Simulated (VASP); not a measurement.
# Na2N (P6/mmm) in VASP: relaxation of cell and atoms with PBE

Aim: the relaxation of cell and atoms of Na2N with PBE.

All numbers are computed with VASP 6.6.1; they aren't measurements. Logs are shortened: lines on timing, memory, paths and dates and some standing lists are left out, and cuts for length are marked.

## (1) The cell of the first run

It takes space group P6/mmm (No. 191, hexagonal). The conventional cell has a = 4.252 Å, b = 4.252 Å, c = 3.979 Å, α = 90.00°, β = 90.00°, γ = 120.00°. Within 3.2 Å of Na (site symmetry -6m2) lie 3 Na at 2.45 Å and 3 N at 2.45 Å. N (site symmetry 6/mmm) has 6 Na at 2.45 Å within 3.2 Å.

The cell was generated, and may not be a known phase.

## (2) Relaxation of cell and atoms, PBE

The input, INCAR:

```
SYSTEM = Na2N
PREC = Accurate
ENCUT = 1330
EDIFF = 1E-7
ISMEAR = 0
SIGMA = 0.1
LREAL = .False.
LASPH = .True.
NELM = 120
ALGO = Normal
ISIF = 3
LWAVE = .False.
LCHARG = .False.
GGA = PE
IBRION = 2
NSW = 90
EDIFFG = -0.04
GGA_COMPAT = .False.
NELMIN = 4
```

The input, KPOINTS:

```
Automatic mesh
0
Gamma
  6 6 4
  0 0 0
```

The input, POSCAR:

```
Na2N
1.0
    4.2518130300      0.0000000000      0.0000000000
   -2.1259065200      3.6821781000      0.0000000000
    0.0000000000      0.0000000000      3.9793491100
Na N
2 1
Direct
    0.3333333300      0.6666666700      0.0000000000
    0.6666666700      0.3333333300      0.0000000000
    0.0000000000      0.0000000000      0.0000000000
```

Potentials or basis: VASP PAW PBE potentials, release 64 (Na_sv, N_h).

Launch:

```console
> cat potpaw_PBE.64/Na_sv/POTCAR potpaw_PBE.64/N_h/POTCAR > POTCAR
> mpirun -np 1 vasp_std > vasp.out
```

OUTCAR:

```text
SYSTEM = Na2N
   PREC = Accurate
   ENCUT = 1330
   EDIFF = 1E-7
   ISMEAR = 0
   LREAL = .False.
   LASPH = .True.
   NELM = 120
   ISIF = 3
   GGA = PE
   IBRION = 2
   NSW = 90
   EDIFFG = -0.04
   NELMIN = 4

 ion  position               nearest neighbor table
   1  0.333  0.667  0.000-
   2  0.667  0.333  0.000-
   3  0.000  0.000  0.000-

  LATTYP: Found a hexagonal cell.
 ALAT       =     4.2518130300
 C/A-ratio  =     0.9359181794

  Lattice vectors:

 A1 = (   4.2518130300,   0.0000000000,   0.0000000000)
 A2 = (  -2.1259065200,   3.6821781000,   0.0000000000)
 A3 = (   0.0000000000,   0.0000000000,   3.9793491100)

Analysis of symmetry for initial positions (statically):
=====================================================================
 Subroutine PRICEL returns:
 Original cell was already a primitive cell.

 Routine SETGRP: Setting up the symmetry group for a
 hexagonal supercell.

 Subroutine GETGRP returns: Found 24 space group operations
 (whereof 24 operations were pure point group operations)
 out of a pool of 24 trial point group operations.

The static configuration has the point symmetry D_6h.

Analysis of symmetry for dynamics (positions and initial velocities):
=====================================================================
 Subroutine PRICEL returns:
 Original cell was already a primitive cell.

 Routine SETGRP: Setting up the symmetry group for a
 hexagonal supercell.

 Subroutine GETGRP returns: Found 24 space group operations
 (whereof 24 operations were pure point group operations)
 out of a pool of 24 trial point group operations.

The dynamic configuration has the point symmetry D_6h.

 Subroutine INISYM returns: Found 24 space group operations
 (whereof 24 operations are pure point group operations),
 and found     1 'primitive' translations

----------------------------------------------------------------------------------------

                                     Primitive cell

  volume of cell :      62.3004

  direct lattice vectors                    reciprocal lattice vectors
     4.251813030  0.000000000  0.000000000     0.235193785  0.135789195  0.000000000
    -2.125906520  3.682178100  0.000000000     0.000000000  0.271578390  0.000000000
     0.000000000  0.000000000  3.979349110     0.000000000  0.000000000  0.251297379

  length of vectors
     4.251813030  4.251813036  3.979349110     0.271578390  0.271578390  0.251297379

  position of ions in fractional coordinates (direct lattice)
     0.333333330  0.666666670  0.000000000
     0.666666670  0.333333330  0.000000000
     0.000000000  0.000000000  0.000000000

  ion indices of the primitive-cell ions
   primitive index   ion index
                 1           1
                 2           2
                 3           3

----------------------------------------------------------------------------------------

 KPOINTS: Automatic mesh

Automatic generation of k-mesh.
 Grid dimensions read from file:
 generate k-points for:    6    6    4

 Generating k-lattice:

  Cartesian coordinates                     Fractional coordinates (reciprocal lattice)
     0.039198964  0.022631533  0.000000000     0.166666667  0.000000000  0.000000000
     0.000000000  0.045263065  0.000000000     0.000000000  0.166666667  0.000000000
     0.000000000  0.000000000  0.062824345     0.000000000  0.000000000  0.250000000

  Length of vectors
     0.045263065  0.045263065  0.062824345

  Shift w.r.t. Gamma in fractional coordinates (k-lattice)
     0.000000000  0.000000000  0.000000000

 Subroutine IBZKPT returns following result:
 ===========================================

 Found     21 irreducible k-points:

 Following reciprocal coordinates:
            Coordinates               Weight
  0.000000  0.000000  0.000000      1.000000
  0.166667  0.000000  0.000000      6.000000
  0.333333  0.000000  0.000000      6.000000
  0.500000  0.000000  0.000000      3.000000
  0.166667  0.166667  0.000000      6.000000
  0.333333  0.166667  0.000000     12.000000
[... 13 lines left out ...]
  0.333333  0.166667  0.500000     12.000000
  0.333333  0.333333  0.500000      2.000000
   k-points           NKPTS =     21   k-points in BZ     NKDIM =     21   number of bands    NBANDS=     15
   number of dos      NEDOS =    301   number of ions     NIONS =      3
   total plane-waves  NPLWV = 139968
   dimension x,y,z NGX =    54 NGY =   54 NGZ =   48
   dimension x,y,z NGXF=   108 NGYF=  108 NGZF=   96
   ions per type =               2   1
   NGX,Y,Z   is equivalent  to a cutoff of  21.11, 21.11, 20.05 a.u.
   NGXF,Y,Z  is equivalent  to a cutoff of  42.23, 42.23, 40.11 a.u.
 SYSTEM =  Na2N
   PREC   = accura    normal or accurate (medium, high low for compatibility)
   ISTART =      0    job   : 0-new  1-cont  2-samecut
   ICHARG =      2    charge: 1-file 2-atom 10-const
   ISPIN  =      1    spin polarized calculation?
   LNONCOLLINEAR =      F non collinear calculations
   LSORBIT =      F    spin-orbit coupling
   LASPH  =      T    aspherical Exc in radial PAW
   ENCUT  = 1330.0 eV  97.75 Ry    9.89 a.u.  12.64 12.64 11.83*2*pi/ulx,y,z
   NELM   =    120;   NELMIN=  4; NELMDL= -5     # of ELM steps
   EDIFF  = 0.1E-06   stopping-criterion for ELM
   LREAL  =      F    real-space projection
   EDIFFG = -.4E-01   stopping-criterion for IOM
   NSW    =     90    number of steps for IOM
   IBRION =      2    ionic relax: 0-MD 1-quasi-New 2-CG
   NFREE  =      1    steps in history (QN), initial steepest desc. (CG)
   ISIF   =      3    stress and relaxation
   ISYM   =      2    0-nonsym 1-usesym 2-fastsym
   POTIM  = 0.5000    time-step for ionic-motion
   TEBEG  =    0.0;   TEEND  =   0.0 temperature during run
   PSTRESS=    0.0 pullay stress
   NELECT =      23.0000    total number of electrons
   NUPDOWN=      -1.0000    fix difference up-down
   EMIN   =  10.00;   EMAX   =-10.00  energy-range for DOS
   EFERMI =   0.00;   METHOD = LEGACY
   ISMEAR =     0;   SIGMA  =   0.10  broadening in eV -4-tet -1-fermi 0-gaus
   EFERMI_NEDOS =   21; number of points for ismear=-14 and -15
   IALGO  =     38    algorithm
   IMIX   =      4    mixing-type and parameters
     AMIX     =   0.40;   BMIX     =  1.00
     AMIX_MAG =   1.60;   BMIX_MAG =  1.00
  volume/ion in A,a.u.               =      20.77       140.14
  Fermi-wavevector in a.u.,A,eV,Ry     =   1.174412  2.219317 18.765745  1.379243
  Thomas-Fermi vector in A             =   2.310809
   LORBIT       =      0    0 simple, 1 ext, 2 COOP (PROOUT), +10 PAW based schemes
   GGA     = PE    functional components
   LHFCALC =     F    Hartree Fock is set to
   AEXX    =    0.0000 exact exchange contribution
   IVDW    =     0    specifies the selected vdW correction
   LEPSILON=     F    determine dielectric tensor
   LRPA    =     F    only Hartree local field effects (RPA)
 conjugate gradient relaxation of ions
 non-spin polarized calculation
 Gauss-broadening in eV      SIGMA  =   0.10
  energy-cutoff  :     1330.00
  volume of cell :       62.30
 maximum number of plane-waves:      6882
 NGX is ok and might be reduce to    54

--------------------------------------- Ionic step        1  -------------------------------------------

 number of electron      23.0000000 magnetization

 Free energy of the ion-electron system (eV)
  ---------------------------------------------------
  ext. energy  EPLUGINS =         0.00000000
  ---------------------------------------------------
  free energy    TOTEN  =        -8.18078002 eV

  energy without entropy =       -8.14729688  energy(sigma->0) =       -8.16403845

------------------------ aborting loop because EDIFF is reached ----------------------------------------

  FORCE on cell =-STRESS in cart. coord.  units (eV):
  Direction    XX          YY          ZZ          XY          YZ          ZX
  --------------------------------------------------------------------------------------
  -------------------------------------------------------------------------------------
  Total        1.1364573      1.1364573     -0.7475053     -0.0000000     -0.0000000      0.0000000
  in kB       29.2262238     29.2262239    -19.2235625     -0.0000000     -0.0000000      0.0000000
  external PRESSURE =      13.0762951 kB  Pullay stress =       0.0000000 kB

 VOLUME and BASIS-vectors are now :
 -----------------------------------------------------------------------------
  energy-cutoff  :     1330.00
  volume of cell :       62.30
      direct lattice vectors                 reciprocal lattice vectors
     4.251813030  0.000000000  0.000000000     0.235193785  0.135789195  0.000000000
    -2.125906520  3.682178100  0.000000000     0.000000000  0.271578390  0.000000000
     0.000000000  0.000000000  3.979349110     0.000000000  0.000000000  0.251297379

 POSITION                                       TOTAL-FORCE (eV/Angst)
 -----------------------------------------------------------------------------------
     -0.00000      2.45479      0.00000        -0.000000     -0.000000      0.000000
      2.12591      1.22739      0.00000         0.000000      0.000000      0.000000
      0.00000      0.00000      0.00000        -0.000000      0.000000      0.000000
 -----------------------------------------------------------------------------------
    total drift:                               -0.000000      0.000000      0.000000

  FREE ENERGIE OF THE ION-ELECTRON SYSTEM (eV)
  ---------------------------------------------------
  free  energy   TOTEN  =        -8.1807800179 eV
[... 202 lines left out ...]
 VOLUME and BASIS-vectors are now :
 -----------------------------------------------------------------------------
  energy-cutoff  :     1330.00
  volume of cell :       52.86
      direct lattice vectors                 reciprocal lattice vectors
     4.301226914 -0.000000000  0.000000000     0.232491803  0.134229205  0.000000000
    -2.150613462  3.724971779  0.000000000     0.000000000  0.268458410  0.000000000
    -0.000000000 -0.000000000  3.299313001    -0.000000000 -0.000000000  0.303093401

 POSITION                                       TOTAL-FORCE (eV/Angst)
 -----------------------------------------------------------------------------------
     -0.00000      2.48331      0.00000        -0.000000      0.000000     -0.000000
      2.15061      1.24166      3.29931         0.000000     -0.000000      0.000000
     -0.00000      0.00000      0.00000        -0.000000      0.000000      0.000000
 -----------------------------------------------------------------------------------
    total drift:                               -0.000000      0.000000      0.000000

  FREE ENERGIE OF THE ION-ELECTRON SYSTEM (eV)
  ---------------------------------------------------
  free  energy   TOTEN  =        -8.2929061623 eV

  energy  without entropy=       -8.2667278237  energy(sigma->0) =       -8.27981699

--------------------------------------- Ionic step        8  -------------------------------------------

 number of electron      23.0000003 magnetization

 Free energy of the ion-electron system (eV)
  ---------------------------------------------------
  ext. energy  EPLUGINS =         0.00000000
  ---------------------------------------------------
  free energy    TOTEN  =        -8.29615994 eV

  energy without entropy =       -8.26967305  energy(sigma->0) =       -8.28291650

 E-fermi :   1.0825     XC(G=0):  -8.1541

 val. band max:        1.0821529263   @ k =   0.3333   0.1667   0.2500
 cond. band min:       1.1066477436   @ k =   0.5000   0.0000   0.5000
 fundamental gap:      0.0244948173
 Fermi energy:         1.0824771315

 k-point     1 :       0.0000    0.0000    0.0000
  band No.  band energies     occupation
      1     -50.6363      2.00000
      2     -50.5176      2.00000
      3     -22.6797      2.00000
      4     -22.6797      2.00000
      5     -22.5681      2.00000
      6     -22.4544      2.00000
      7     -22.3002      2.00000
      8     -22.3002      2.00000
      9     -10.3267      2.00000
     10       0.7695      1.99999
     11       0.7695      1.99999
     12       1.7780      0.00000
     13       2.1899      0.00000
     14       8.7106      0.00000
     15       8.7106      0.00000

 k-point     2 :       0.1667    0.0000    0.0000
  band No.  band energies     occupation
      1     -50.6293      2.00000
      2     -50.5246      2.00000
      3     -22.6924      2.00000
      4     -22.6651      2.00000
      5     -22.5613      2.00000
      6     -22.4611      2.00000
      7     -22.3202      2.00000
      8     -22.2879      2.00000
      9     -10.2772      2.00000
     10       0.1091      2.00000
     11       0.7291      2.00000
     12       2.2023      0.00000
     13       2.6550      0.00000
     14       7.5173      0.00000
     15       8.9521      0.00000
[... 353 lines left out ...]
 VOLUME and BASIS-vectors are now :
 -----------------------------------------------------------------------------
  energy-cutoff  :     1330.00
  volume of cell :       53.84
      direct lattice vectors                 reciprocal lattice vectors
     4.338162952 -0.000000000  0.000000000     0.230512318  0.133086349  0.000000000
    -2.169081481  3.756959326  0.000000000     0.000000000  0.266172698  0.000000000
    -0.000000000 -0.000000000  3.303564936    -0.000000000 -0.000000000  0.302703298

 POSITION                                       TOTAL-FORCE (eV/Angst)
 -----------------------------------------------------------------------------------
     -0.00000      2.50464      0.00000        -0.000000      0.000000     -0.000000
      2.16908      1.25232      0.00000        -0.000000     -0.000000      0.000000
      0.00000      0.00000      0.00000         0.000000      0.000000      0.000000
 -----------------------------------------------------------------------------------
    total drift:                               -0.000000      0.000000      0.000000

  FREE ENERGIE OF THE ION-ELECTRON SYSTEM (eV)
  ---------------------------------------------------
  free  energy   TOTEN  =        -8.2961599445 eV

  energy  without entropy=       -8.2696730520  energy(sigma->0) =       -8.28291650

 reached required accuracy - stopping structural energy minimisation
```

Wall time 4.8 min (1 thread of Intel Xeon 6975P-C (Granite Rapids), shared host); peak memory 0.42 GiB.

Results:

| Property | Result |
| --- | --- |
| Free energy | -8.2962 eV |
| Relaxed volume | 17.95 Å³/atom |
| Relaxed cell | a = 4.338 Å, b = 4.338 Å, c = 3.304 Å, α = 90.00°, β = 90.00°, γ = 120.00° |
| Space group after relaxing (to 0.1 Å) | P6/mmm (No. 191) |
| Energy gained by relaxing | 38.5 meV/atom |
| Ionic steps | 8 |
| Pressure after relaxing | 0.0 GPa |
| Band gap on the k mesh | zero (an odd number of electrons rules out a gap without spin polarisation) |

The path:
```
step  energy change (eV)  largest force (eV/Å)  pressure (GPa)  volume (Å³)
   1              0.0000                0.0000            1.31        62.30
   2             -0.0340                0.0000           -0.14        63.82
   3             -0.0398                0.0000           -0.97        64.82
   4             -0.0503                0.0000           -0.97        63.80
   5             -0.0796                0.0000           -0.92        60.74
   6             -0.1133                0.0000           -0.59        54.65
   7             -0.1121                0.0000            0.75        52.86
   8             -0.1154                0.0000           -0.02        53.84
```

Final structure:
```cif
data_structure
_symmetry_space_group_name_H-M 'P 1'
_symmetry_Int_Tables_number 1
_cell_length_a 4.3382
_cell_length_b 4.3382
_cell_length_c 3.3036
_cell_angle_alpha 90.000
_cell_angle_beta 90.000
_cell_angle_gamma 120.000
_cell_volume 53.84
loop_
_atom_site_label
_atom_site_type_symbol
_atom_site_fract_x
_atom_site_fract_y
_atom_site_fract_z
_atom_site_occupancy
Na1 Na 0.33333 0.66667 0.00000 1
Na2 Na 0.66667 0.33333 0.00000 1
N1 N 0.00000 0.00000 0.00000 1
```

Caveat: the k points lie up to 0.48 Å⁻¹ apart in the final cell, too coarse for converged energies and pressures of a metal; a cell axis changed by over 15 % at a fixed basis, so the end point is rough.

The gap in the log of VASP goes by the Fermi energy; the results here count the filled bands.